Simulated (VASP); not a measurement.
## Re: single point with PBEsol

Crystal: Re.

```xyz
1
Lattice="0.0000 1.9750 2.0046 1.9750 0.0000 2.0046 1.9750 1.9750 0.0000" Properties=species:S:1:pos:R:3 pbc="T T T"
Re    0.0000    0.0000    0.0000
```

This cell differs from its parent crystal: strain +0.000 along x and y, +0.015 along z.

```
Program                : VASP 6.6.1
Task                   : single point
Functional             : PBEsol
Potentials or basis    : VASP PAW PBE potentials, release 64 (Re)
Cutoff                 : 520 eV
k mesh                 : 20 × 20 × 20
Occupations            : gaussian, width 0.15 eV
Spin                   : no spin polarisation
Dipole correction      : no
Further INCAR settings : ALGO = Normal; EDIFF = 1e-07; NBANDS = 10
```

```yaml
Pressure: -23.4 GPa
Band_gap_on_the_k_mesh: zero (an odd number of electrons rules out a gap without spin polarisation)
```

Stress tensor (GPa, compression positive):
```
-22.08   0.00   0.00
  0.00 -22.08   0.00
  0.00   0.00 -26.02
```

Levels at points of the mesh, in eV from the Fermi level:
| k point | band 1 | band 2 | band 3 | band 4 | band 5 | band 6 | band 7 | band 8 |
| --- | --- | --- | --- | --- | --- | --- | --- | --- |
| (0.00, 0.00, 0.00) | -9.74 | -1.90 | -1.70 | -1.70 | 1.00 | 1.28 | 13.89 | 18.86 |
| (0.50, 0.00, 0.00) | -6.46 | -2.06 | -1.85 | 0.12 | 3.41 | 3.53 | 9.08 | 13.36 |
| (0.50, 0.50, 0.00) | -6.34 | -5.48 | 2.35 | 3.43 | 4.14 | 4.14 | 11.67 | 11.95 |
| (0.50, 0.00, 0.50) | -6.32 | -5.50 | 2.65 | 3.40 | 4.05 | 4.26 | 11.61 | 11.79 |

It took 110 s on 1 thread of Oxide Virtual Turin-like Processor, with other jobs on the host, peak memory 0.2 GiB.

Caveat: the cell differs from its parent crystal (strain +0.000 along x and y, +0.015 along z); the cell stands under tension; the PAW data sets were made with another functional, which shifts forces and pressure a little; spin-orbit coupling is left out, which moves the levels of the heavy elements.
